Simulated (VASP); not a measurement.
# GaBiSe3 (P6_3/mmc) in VASP: single point with PBE

Aim: the single point of GaBiSe3 with PBE.

Program: VASP 6.6.1. These are calculated values, not measurements. Logs are shortened: lines on timing, memory, paths and dates and some standing lists are left out, and cuts for length are marked.

## Step 1: The cell of the first run

Symmetry: P6_3/mmc, No. 194, hexagonal system. The conventional cell has a = 6.721 Å, b = 6.721 Å, c = 6.278 Å, α = 90.00°, β = 90.00°, γ = 120.00°. Within 3.4 Å of Ga (site symmetry -3m) lie 6 Se at 2.56 Å and 2 Ga at 3.14 Å. Bi (site symmetry -6m2) has 12 Se at 3.36 to 3.65 Å and 6 Ga at 4.19 Å within 4.4 Å. Se (site symmetry mm2) has 2 Ga at 2.56 Å and 8 Se at 3.21 to 3.74 Å and 4 Bi at 3.36 to 3.65 Å within 3.8 Å.

The cell was generated, and may not be a known phase.

## Step 2: Single point, PBE

Contents of INCAR:

```
SYSTEM = GaBiSe3
PREC = Accurate
ENCUT = 500
EDIFF = 1E-6
ISMEAR = 0
SIGMA = 0.15
LREAL = .False.
LASPH = .True.
NELM = 120
ALGO = Normal
ISIF = 2
LWAVE = .False.
LCHARG = .False.
GGA = PE
NBANDS = 57
GGA_COMPAT = .False.
```

Contents of KPOINTS:

```
Automatic mesh
0
Gamma
  2 2 2
  0 0 0
```

Contents of POSCAR:

```
GaBiSe3
1.0
    6.7210541224      0.0000000028      0.0000000000
   -3.3605270637      5.8206036088      0.0000000000
    0.0000000000      0.0000000000      6.2780303825
Ga Bi Se
2 2 6
Direct
    0.0000000000      0.0000000000      0.0000000000
    0.0000000000      0.0000000000      0.5000000000
    0.3333333333      0.6666666667      0.7500000000
    0.6666666667      0.3333333333      0.2500000000
    0.8260590973      0.6521181945      0.7500000000
    0.6521181945      0.8260590973      0.2500000000
    0.3478818055      0.1739409027      0.7500000000
    0.1739409027      0.3478818055      0.2500000000
    0.1739409027      0.8260590973      0.2500000000
    0.8260590973      0.1739409027      0.7500000000
```

Potentials or basis: VASP PAW PBE potentials, release 64 (Ga_d, Bi_d, Se).

Started as:

```sh
cat potpaw_PBE.64/Ga_d/POTCAR potpaw_PBE.64/Bi_d/POTCAR potpaw_PBE.64/Se/POTCAR > POTCAR
mpirun -np 1 vasp_std > vasp.out
```

OUTCAR:

```text
SYSTEM = GaBiSe3
   PREC = Accurate
   ENCUT = 500
   EDIFF = 1E-6
   ISMEAR = 0
   LREAL = .False.
   LASPH = .True.
   NELM = 120
   ISIF = 2
   GGA = PE

 ion  position               nearest neighbor table
   1  0.000  0.000  0.000-   9 2.56  10 2.56   6 2.56   7 2.56   5 2.56   8 2.56
   2  0.000  0.000  0.500-   9 2.56  10 2.56   6 2.56   7 2.56   5 2.56   8 2.56
   3  0.333  0.667  0.750-
   4  0.667  0.333  0.250-
   5  0.826  0.652  0.750-   1 2.56   2 2.56
   6  0.652  0.826  0.250-   1 2.56   2 2.56
   7  0.348  0.174  0.750-   1 2.56   2 2.56
   8  0.174  0.348  0.250-   1 2.56   2 2.56
   9  0.174  0.826  0.250-   1 2.56   2 2.56
  10  0.826  0.174  0.750-   1 2.56   2 2.56

  LATTYP: Found a hexagonal cell.
 ALAT       =     6.7210541224
 C/A-ratio  =     0.9340841880

  Lattice vectors:

 A1 = (   6.7210541224,   0.0000000028,   0.0000000000)
 A2 = (  -3.3605270637,   5.8206036088,   0.0000000000)
 A3 = (   0.0000000000,   0.0000000000,   6.2780303825)

Analysis of symmetry for initial positions (statically):
=====================================================================
 Subroutine PRICEL returns:
 Original cell was already a primitive cell.

 Routine SETGRP: Setting up the symmetry group for a
 hexagonal supercell.

 Subroutine GETGRP returns: Found 24 space group operations
 (whereof 12 operations were pure point group operations)
 out of a pool of 24 trial point group operations.

The static configuration has the point symmetry D_3d.
 The point group associated with its full space group is D_6h.

Analysis of symmetry for dynamics (positions and initial velocities):
=====================================================================
 Subroutine PRICEL returns:
 Original cell was already a primitive cell.

 Routine SETGRP: Setting up the symmetry group for a
 hexagonal supercell.

 Subroutine GETGRP returns: Found 24 space group operations
 (whereof 12 operations were pure point group operations)
 out of a pool of 24 trial point group operations.

The dynamic configuration has the point symmetry D_3d.
 The point group associated with its full space group is D_6h.

 Subroutine INISYM returns: Found 24 space group operations
 (whereof 12 operations are pure point group operations),
 and found     1 'primitive' translations

----------------------------------------------------------------------------------------

                                     Primitive cell

  volume of cell :     245.6003

  direct lattice vectors                    reciprocal lattice vectors
     6.721054122  0.000000003  0.000000000     0.148786185  0.085901744  0.000000000
    -3.360527064  5.820603609  0.000000000    -0.000000000  0.171803488  0.000000000
     0.000000000  0.000000000  6.278030382     0.000000000  0.000000000  0.159285626

  length of vectors
     6.721054122  6.721054122  6.278030382     0.171803488  0.171803488  0.159285626

  position of ions in fractional coordinates (direct lattice)
     0.000000000  0.000000000  0.000000000
     0.000000000  0.000000000  0.500000000
     0.333333333  0.666666667  0.750000000
     0.666666667  0.333333333  0.250000000
     0.826059097  0.652118194  0.750000000
     0.652118194  0.826059097  0.250000000
     0.347881806  0.173940903  0.750000000
     0.173940903  0.347881806  0.250000000
     0.173940903  0.826059097  0.250000000
     0.826059097  0.173940903  0.750000000

  ion indices of the primitive-cell ions
   primitive index   ion index
                 1           1
                 2           2
                 3           3
                 4           4
                 5           5
                 6           6
                 7           7
                 8           8
                 9           9
                10          10

----------------------------------------------------------------------------------------

 KPOINTS: Automatic mesh

Automatic generation of k-mesh.
 Grid dimensions read from file:
 generate k-points for:    2    2    2

 Generating k-lattice:

  Cartesian coordinates                     Fractional coordinates (reciprocal lattice)
     0.074393092  0.042950872  0.000000000     0.500000000  0.000000000  0.000000000
    -0.000000000  0.085901744  0.000000000     0.000000000  0.500000000  0.000000000
     0.000000000  0.000000000  0.079642813     0.000000000  0.000000000  0.500000000

  Length of vectors
     0.085901744  0.085901744  0.079642813

  Shift w.r.t. Gamma in fractional coordinates (k-lattice)
     0.000000000  0.000000000  0.000000000

 Subroutine IBZKPT returns following result:
 ===========================================

 Found      4 irreducible k-points:

 Following reciprocal coordinates:
            Coordinates               Weight
  0.000000  0.000000  0.000000      1.000000
  0.500000  0.000000  0.000000      3.000000
  0.000000  0.000000  0.500000      1.000000
  0.500000  0.000000  0.500000      3.000000
   k-points           NKPTS =      4   k-points in BZ     NKDIM =      4   number of bands    NBANDS=     57
   number of dos      NEDOS =    301   number of ions     NIONS =     10
   total plane-waves  NPLWV = 120000
   dimension x,y,z NGX =    50 NGY =   50 NGZ =   48
   dimension x,y,z NGXF=   100 NGYF=  100 NGZF=   96
   ions per type =               2   2   6
   NGX,Y,Z   is equivalent  to a cutoff of  12.37, 12.37, 12.71 a.u.
   NGXF,Y,Z  is equivalent  to a cutoff of  24.74, 24.74, 25.42 a.u.
 SYSTEM =  GaBiSe3
   PREC   = accura    normal or accurate (medium, high low for compatibility)
   ISTART =      0    job   : 0-new  1-cont  2-samecut
   ICHARG =      2    charge: 1-file 2-atom 10-const
   ISPIN  =      1    spin polarized calculation?
   LNONCOLLINEAR =      F non collinear calculations
   LSORBIT =      F    spin-orbit coupling
   LASPH  =      T    aspherical Exc in radial PAW
   ENCUT  =  500.0 eV  36.75 Ry    6.06 a.u.  12.25 12.25 11.45*2*pi/ulx,y,z
   NELM   =    120;   NELMIN=  2; NELMDL= -5     # of ELM steps
   EDIFF  = 0.1E-05   stopping-criterion for ELM
   LREAL  =      F    real-space projection
   EDIFFG = 0.1E-04   stopping-criterion for IOM
   NSW    =      0    number of steps for IOM
   IBRION =     -1    ionic relax: 0-MD 1-quasi-New 2-CG
   NFREE  =      0    steps in history (QN), initial steepest desc. (CG)
   ISIF   =      2    stress and relaxation
   ISYM   =      2    0-nonsym 1-usesym 2-fastsym
   POTIM  = 0.5000    time-step for ionic-motion
   TEBEG  =    0.0;   TEEND  =   0.0 temperature during run
   PSTRESS=    0.0 pullay stress
   NELECT =      92.0000    total number of electrons
   NUPDOWN=      -1.0000    fix difference up-down
   EMIN   =  10.00;   EMAX   =-10.00  energy-range for DOS
   EFERMI =   0.00;   METHOD = LEGACY
   ISMEAR =     0;   SIGMA  =   0.15  broadening in eV -4-tet -1-fermi 0-gaus
   EFERMI_NEDOS =   21; number of points for ismear=-14 and -15
   IALGO  =     38    algorithm
   IMIX   =      4    mixing-type and parameters
     AMIX     =   0.40;   BMIX     =  1.00
     AMIX_MAG =   1.60;   BMIX_MAG =  1.00
  volume/ion in A,a.u.               =      24.56       165.74
  Fermi-wavevector in a.u.,A,eV,Ry     =   1.180125  2.230112 18.948750  1.392694
  Thomas-Fermi vector in A             =   2.316423
   LORBIT       =      0    0 simple, 1 ext, 2 COOP (PROOUT), +10 PAW based schemes
   GGA     = PE    functional components
   LHFCALC =     F    Hartree Fock is set to
   AEXX    =    0.0000 exact exchange contribution
   IVDW    =     0    specifies the selected vdW correction
   LEPSILON=     F    determine dielectric tensor
   LRPA    =     F    only Hartree local field effects (RPA)
 non-spin polarized calculation
 Gauss-broadening in eV      SIGMA  =   0.15
  energy-cutoff  :      500.00
  volume of cell :      245.60
 maximum number of plane-waves:      6263
 NGX is ok and might be reduce to    50

 number of electron      91.9999953 magnetization

 Free energy of the ion-electron system (eV)
  ---------------------------------------------------
  ext. energy  EPLUGINS =         0.00000000
  ---------------------------------------------------
  free energy    TOTEN  =       -33.90932544 eV

  energy without entropy =      -33.76187731  energy(sigma->0) =      -33.83560138

 E-fermi :   4.7487     XC(G=0):  -9.9381

 val. band max:        4.7449858544   @ k =   0.5000   0.0000   0.0000
 cond. band min:       4.7787232980   @ k =   0.5000   0.0000   0.5000
 fundamental gap:      0.0337374437
 Fermi energy:         4.7487379173

 k-point     1 :       0.0000    0.0000    0.0000
  band No.  band energies     occupation
      1     -18.4952      2.00000
      2     -18.4929      2.00000
      3     -18.4346      2.00000
      4     -18.4346      2.00000
      5     -18.4325      2.00000
      6     -18.4325      2.00000
[... 49 lines left out ...]
     56      10.4814      0.00000
     57      10.4992      0.00000

 k-point     2 :       0.5000    0.0000    0.0000
  band No.  band energies     occupation
      1     -18.4943      2.00000
      2     -18.4935      2.00000
      3     -18.4349      2.00000
      4     -18.4342      2.00000
      5     -18.4330      2.00000
      6     -18.4322      2.00000
[... 49 lines left out ...]
     56       9.8533      0.00000
     57      10.6869      0.00000

 k-point     3 :       0.0000    0.0000    0.5000
  band No.  band energies     occupation
      1     -18.4938      2.00000
      2     -18.4938      2.00000
      3     -18.4337      2.00000
      4     -18.4337      2.00000
      5     -18.4337      2.00000
      6     -18.4337      2.00000
[... 49 lines left out ...]
     56       9.2986      0.00000
     57       9.5511      0.00000

 k-point     4 :       0.5000    0.0000    0.5000
  band No.  band energies     occupation
      1     -18.4936      2.00000
      2     -18.4936      2.00000
      3     -18.4337      2.00000
      4     -18.4337      2.00000
      5     -18.4337      2.00000
      6     -18.4337      2.00000
[... 49 lines left out ...]
     56       9.7022      0.00000
     57      10.4439      0.00000

------------------------ aborting loop because EDIFF is reached ----------------------------------------

  FORCE on cell =-STRESS in cart. coord.  units (eV):
  Direction    XX          YY          ZZ          XY          YZ          ZX
  --------------------------------------------------------------------------------------
  -------------------------------------------------------------------------------------
  Total        0.0719658      0.0719658     -0.3902322     -0.0000000      0.0000000      0.0000000
  in kB        0.4694698      0.4694698     -2.5456861     -0.0000000      0.0000000      0.0000000
  external PRESSURE =      -0.5355822 kB  Pullay stress =       0.0000000 kB

 VOLUME and BASIS-vectors are now :
 -----------------------------------------------------------------------------
  energy-cutoff  :      500.00
  volume of cell :      245.60
      direct lattice vectors                 reciprocal lattice vectors
     6.721054122  0.000000003  0.000000000     0.148786185  0.085901744  0.000000000
    -3.360527064  5.820603609  0.000000000    -0.000000000  0.171803488  0.000000000
     0.000000000  0.000000000  6.278030382     0.000000000  0.000000000  0.159285626

 POSITION                                       TOTAL-FORCE (eV/Angst)
 -----------------------------------------------------------------------------------
      0.00000      0.00000      0.00000        -0.000000     -0.000000      0.000000
      0.00000      0.00000      3.13902        -0.000000     -0.000000      0.000000
     -0.00000      3.88040      4.70852        -0.000000     -0.000000     -0.000000
      3.36053      1.94020      1.56951        -0.000000     -0.000000      0.000000
      3.36053      3.79572      4.70852         0.000000     -0.046614      0.000000
      1.60693      4.80816      1.56951        -0.040369     -0.023307      0.000000
      1.75360      1.01244      4.70852         0.040369      0.023307     -0.000000
     -0.00000      2.02488      1.56951        -0.000000      0.046614     -0.000000
     -1.60693      4.80816      1.56951         0.040369     -0.023307      0.000000
      4.96745      1.01244      4.70852        -0.040369      0.023307     -0.000000
 -----------------------------------------------------------------------------------
    total drift:                                0.000000     -0.000000      0.000000

  FREE ENERGIE OF THE ION-ELECTRON SYSTEM (eV)
  ---------------------------------------------------
  free  energy   TOTEN  =       -33.9093254432 eV

  energy  without entropy=      -33.7618773072  energy(sigma->0) =      -33.83560138
```

Run time: 2.1 min. Hardware: 1 thread of Intel Xeon 8481C, shared host; peak memory 0.35 GiB.

What came out:

* Free energy: -33.9093 eV
* Pressure: -0.1 GPa
* Largest force: 0.047 eV/Å
* Band gap on the k mesh: zero (bands 46 and 47 overlap by 0.34 eV)

Forces in eV/Å, atoms in the order of the input:
```
Ga   0.000  0.000  0.000
Ga   0.000  0.000  0.000
Bi   0.000  0.000  0.000
Bi   0.000  0.000  0.000
Se   0.000 -0.047  0.000
Se  -0.040 -0.023  0.000
Se   0.040  0.023  0.000
Se   0.000  0.047  0.000
Se   0.040 -0.023  0.000
Se  -0.040  0.023  0.000
```

Stress tensor (GPa, compression positive):
```
 0.05  0.00  0.00
 0.00  0.05  0.00
 0.00  0.00 -0.25
```

Caveat: the k points lie up to 0.54 Å⁻¹ apart; spin-orbit coupling is left out, which moves the levels of the heavy elements.

The gap in the log of VASP goes by the Fermi energy; the results here count the filled bands.